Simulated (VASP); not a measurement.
# MgO in VASP: single point with PBE+D3(BJ)

Aim: the single point of MgO with PBE+D3(BJ).

Everything below comes from runs of VASP 6.6.1. Logs are shortened: lines on timing, memory, paths and dates and some standing lists are left out, and cuts for length are marked.

## (1) The cell of the first run

The cell holds a slab with vacuum, 4 atoms: a = 3.295 Å, b = 3.295 Å, c = 17.500 Å, α = 90.00°, β = 90.00°, γ = 120.00°.

## (2) Single point, PBE+D3(BJ) (layers slid over each other)

File INCAR:

```
PREC = Accurate
ENCUT = 520
EDIFF = 1E-6
ISMEAR = 0
SIGMA = 0.05
LREAL = False
LASPH = True
NELM = 120
ALGO = Normal
ISIF = 2
LWAVE = False
LCHARG = True
LDIPOL = True
IDIPOL = 3
DIPOL = 0.5 0.5 0.374
GGA = PE
IVDW = 12
LELF = True
LVHAR = True
LVACPOTAV = True
NBANDS = 16
GGA_COMPAT = False
NELMDL = -8
```

File KPOINTS:

```
regular mesh
0
Gamma
  9 9 1
```

File POSCAR:

```
MgO
1.0
    3.2945171183      0.0000000000      0.0000000000
   -1.6472585592      2.8531355176      0.0000000000
    0.0000000000      0.0000000000     17.5000000000
Mg O
2 2
Direct
    0.3333333333      0.6666666667      0.2571428571
    0.5000000000      1.3333333333      0.4914285714
    0.6666666667      0.3333333333      0.2571428571
    0.8333333333      1.0000000000      0.4914285714
```

Potentials or basis: VASP PAW PBE potentials, release 64 (Mg, O).

The run is started by

```
cat potpaw_PBE.64/Mg/POTCAR potpaw_PBE.64/O/POTCAR > POTCAR
mpirun -np 1 vasp_std > vasp.out
```

OUTCAR:

```text
PREC = Accurate
   ENCUT = 520
   EDIFF = 1E-6
   ISMEAR = 0
   LREAL = False
   LASPH = True
   NELM = 120
   ISIF = 2
   GGA = PE
   IVDW = 12
   NELMDL = -8
 IVDW          = 12

 ion  position               nearest neighbor table
   1  0.333  0.667  0.257-   3 1.90   3 1.90   3 1.90
   2  0.500  0.333  0.491-   4 1.90   4 1.90   4 1.90
   3  0.667  0.333  0.257-   1 1.90   1 1.90   1 1.90
   4  0.833  0.000  0.491-   2 1.90   2 1.90   2 1.90

  LATTYP: Found a hexagonal cell.
 ALAT       =     3.2945171183
 C/A-ratio  =     5.3118558416

  Lattice vectors:

 A1 = (   3.2945171183,   0.0000000000,   0.0000000000)
 A2 = (  -1.6472585592,   2.8531355176,   0.0000000000)
 A3 = (   0.0000000000,   0.0000000000,  17.5000000000)

Analysis of symmetry for initial positions (statically):
=====================================================================
 Subroutine PRICEL returns:
 Original cell was already a primitive cell.

 Routine SETGRP: Setting up the symmetry group for a
 hexagonal supercell.

 Subroutine GETGRP returns: Found  1 space group operations
 (whereof  1 operations were pure point group operations)
 out of a pool of 24 trial point group operations.

The static configuration has the point symmetry C_1 .

Analysis of symmetry for dynamics (positions and initial velocities):
=====================================================================
 Subroutine PRICEL returns:
 Original cell was already a primitive cell.

 Routine SETGRP: Setting up the symmetry group for a
 hexagonal supercell.

 Subroutine GETGRP returns: Found  1 space group operations
 (whereof  1 operations were pure point group operations)
 out of a pool of 24 trial point group operations.

The dynamic configuration has the point symmetry C_1 .

 Subroutine INISYM returns: Found  1 space group operations
 (whereof  1 operations are pure point group operations),
 and found     1 'primitive' translations

----------------------------------------------------------------------------------------

                                     Primitive cell

  volume of cell :     164.4948

  direct lattice vectors                    reciprocal lattice vectors
     3.294517118  0.000000000  0.000000000     0.303534620  0.175245794  0.000000000
    -1.647258559  2.853135518  0.000000000     0.000000000  0.350491589  0.000000000
     0.000000000  0.000000000 17.500000000     0.000000000  0.000000000  0.057142857

  length of vectors
     3.294517118  3.294517118 17.500000000     0.350491589  0.350491589  0.057142857

  position of ions in fractional coordinates (direct lattice)
     0.333333333  0.666666667  0.257142857
     0.500000000  0.333333333  0.491428571
     0.666666667  0.333333333  0.257142857
[... 94 lines left out ...]
   EFERMI =   0.00;   METHOD = LEGACY
   ISMEAR =     0;   SIGMA  =   0.05  broadening in eV -4-tet -1-fermi 0-gaus
   EFERMI_NEDOS =   21; number of points for ismear=-14 and -15
   IALGO  =     38    algorithm
   IMIX   =      4    mixing-type and parameters
     AMIX     =   0.40;   BMIX     =  1.00
     AMIX_MAG =   1.60;   BMIX_MAG =  1.00
  volume/ion in A,a.u.               =      41.12       277.52
  Fermi-wavevector in a.u.,A,eV,Ry     =   0.752889  1.422753  7.712344  0.566841
  Thomas-Fermi vector in A             =   1.850203
   LORBIT       =      0    0 simple, 1 ext, 2 COOP (PROOUT), +10 PAW based schemes
   GGA     = PE    functional components
   LHFCALC =     F    Hartree Fock is set to
   AEXX    =    0.0000 exact exchange contribution
   IVDW    =    12    specifies the selected vdW correction
   LEPSILON=     F    determine dielectric tensor
   LRPA    =     F    only Hartree local field effects (RPA)
 non-spin polarized calculation
 Gauss-broadening in eV      SIGMA  =   0.05
  energy-cutoff  :      520.00
  volume of cell :      164.49
 maximum number of plane-waves:      4470
 NGX is ok and might be reduce to    28
   NGX = 13   NGY = 13   NGZ = 65

 dipolmoment           0.000000      0.000000     -0.000006 electrons x Angstroem

 number of electron      15.9999998 magnetization

 dipolmoment           0.000000      0.000000      0.001550 electrons x Angstroem

 Free energy of the ion-electron system (eV)
  ---------------------------------------------------
  ext. energy  EPLUGINS =         0.00000000
  ---------------------------------------------------
  free energy    TOTEN  =       -21.98738163 eV

  energy without entropy =      -21.98738163  energy(sigma->0) =      -21.98738163

 E-fermi :  -3.4168     XC(G=0):  -3.8318

 val. band max:       -3.6346196068   @ k =   0.3333   0.3333   0.0000
 cond. band min:      -0.6509248264   @ k =   0.0000   0.0000   0.0000
 fundamental gap:      2.9836947804
 Fermi energy:        -3.4167506414

 k-point     1 :       0.0000    0.0000    0.0000
  band No.  band energies     occupation
      1     -19.0276      2.00000
      2     -18.9969      2.00000
      3      -4.8696      2.00000
      4      -4.3958      2.00000
      5      -4.0039      2.00000
      6      -4.0029      2.00000
[... 433 lines left out ...]
      3      -5.7701      2.00000
      4      -5.7200      2.00000
      5      -4.3708      2.00000
      6      -4.3421      2.00000
[... 8 lines left out ...]
     15       6.0830      0.00000
     16       6.5075      0.00000

 [... further k-points ...]

------------------------ aborting loop because EDIFF is reached ----------------------------------------

 Edisp (eV)   -0.42352

 E8    (eV) :    -0.1709

  FORCE on cell =-STRESS in cart. coord.  units (eV):
  Direction    XX          YY          ZZ          XY          YZ          ZX
  --------------------------------------------------------------------------------------
  -------------------------------------------------------------------------------------
  Total      -0.12490    -0.10445    -0.49957    -0.05365    -0.03749     0.06478
  in kB      -1.21657    -1.01733    -4.86577    -0.52252    -0.36512     0.63092
  external pressure =       -2.37 kB  Pullay stress =        0.00 kB

 VOLUME and BASIS-vectors are now :
 -----------------------------------------------------------------------------
  energy-cutoff  :      520.00
  volume of cell :      164.49
      direct lattice vectors                 reciprocal lattice vectors
     3.294517118  0.000000000  0.000000000     0.303534620  0.175245794  0.000000000
    -1.647258559  2.853135518  0.000000000     0.000000000  0.350491589  0.000000000
     0.000000000  0.000000000 17.500000000     0.000000000  0.000000000  0.057142857

 POSITION                                       TOTAL-FORCE (eV/Angst)
 -----------------------------------------------------------------------------------
     -0.00000      1.90209      4.50000         0.000663      0.006170      0.101959
      1.09817      0.95105      8.60000         0.016292     -0.002885     -0.110816
      1.64726      0.95105      4.50000        -0.016512      0.002967      0.008136
      2.74543      0.00000      8.60000        -0.000443     -0.006253      0.000721
 -----------------------------------------------------------------------------------
    total drift:                                0.000054      0.000000      0.000151

  FREE ENERGIE OF THE ION-ELECTRON SYSTEM (eV)
  ---------------------------------------------------
  free  energy   TOTEN  =       -22.4109021323 eV

  energy  without entropy=      -22.4109021323  energy(sigma->0) =      -22.41090213

 vacuum level on the upper side and lower side of the slab         1.893         1.863
```

OSZICAR:

```text
N       E                     dE             d eps       ncg     rms          rms(c)
DAV:   1     0.116648595659E+03    0.11665E+03   -0.57245E+03  1312   0.743E+02
DAV:   2    -0.104597741167E+02   -0.12711E+03   -0.11346E+03  2048   0.176E+02
DAV:   3    -0.283007506329E+02   -0.17841E+02   -0.17722E+02  1552   0.772E+01
[... 15 lines left out ...]
DAV:  19    -0.219872962329E+02   -0.20623E-03   -0.43107E-05  1504   0.396E-02    0.444E-03
DAV:  20    -0.219873399674E+02   -0.43734E-04   -0.38481E-06  1584   0.142E-02    0.215E-03
DAV:  21    -0.219873767253E+02   -0.36758E-04   -0.26402E-06  1440   0.733E-03    0.506E-04
DAV:  22    -0.219873812119E+02   -0.44866E-05   -0.22162E-07  1040   0.224E-03    0.519E-04
DAV:  23    -0.219873816262E+02   -0.41436E-06   -0.58051E-08  1072   0.148E-03
   1 F= -.22410902E+02 E0= -.22410902E+02  d E =-.421934E-11
```

stdout:

```text
POSCAR found type information on POSCAR MgO
 POSCAR found :  2 types and       4 ions
 scaLAPACK will be used
 LDA part: xc-table for (Slater+PW92), standard interpolation
 POSCAR, INCAR and KPOINTS ok, starting setup
 FFT: planning ... GRIDC
 FFT: planning ... GRID_SOFT
 FFT: planning ... GRID
 WAVECAR not read
 entering main loop
 -----------------------------------------------------------------------------
|                                                                             |
|           W    W    AA    RRRRR   N    N  II  N    N   GGGG   !!!           |
|           W    W   A  A   R    R  NN   N  II  NN   N  G    G  !!!           |
|           W    W  A    A  R    R  N N  N  II  N N  N  G       !!!           |
|           W WW W  AAAAAA  RRRRR   N  N N  II  N  N N  G  GGG   !            |
|           WW  WW  A    A  R   R   N   NN  II  N   NN  G    G                |
|           W    W  A    A  R    R  N    N  II  N    N   GGGG   !!!           |
|                                                                             |
|     Did not find any points to average over, which means that no vacuum     |
|     field-free region was found. Please increase the size of  your cell     |
|     in the dimension of the dipole correction to obtain accurate            |
|     workfunction values.                                                    |
|                                                                             |
 -----------------------------------------------------------------------------
```

Run time: 3.4 min. Hardware: 1 thread of Intel Xeon 8481C, shared host; peak memory 0.37 GiB.

Results:

```yaml
Free_energy: -22.4109 eV
Largest_force: 0.112 eV/Å
Band_gap_on_the_k_mesh: 2.98 eV (least direct gap 3.32 eV)
Dispersion_energy_per_atom: -0.106 eV
```

Forces on the atoms (eV/Å):
```
Mg   0.001  0.006  0.102
Mg   0.016 -0.003 -0.111
O   -0.017  0.003  0.008
O    0.000 -0.006  0.001
```

Levels at points of the mesh, in eV from the valence-band top:
| k point | band 5 | band 6 | band 7 | band 8 | band 9 | band 10 | band 11 | band 12 |
| --- | --- | --- | --- | --- | --- | --- | --- | --- |
| (0.00, 0.00, 0.00) | -0.37 | -0.37 | -0.34 | -0.34 | 2.98 | 4.05 | 5.12 | 6.30 |

Caveat: the cell differs from its parent crystal (layers slid over each other).
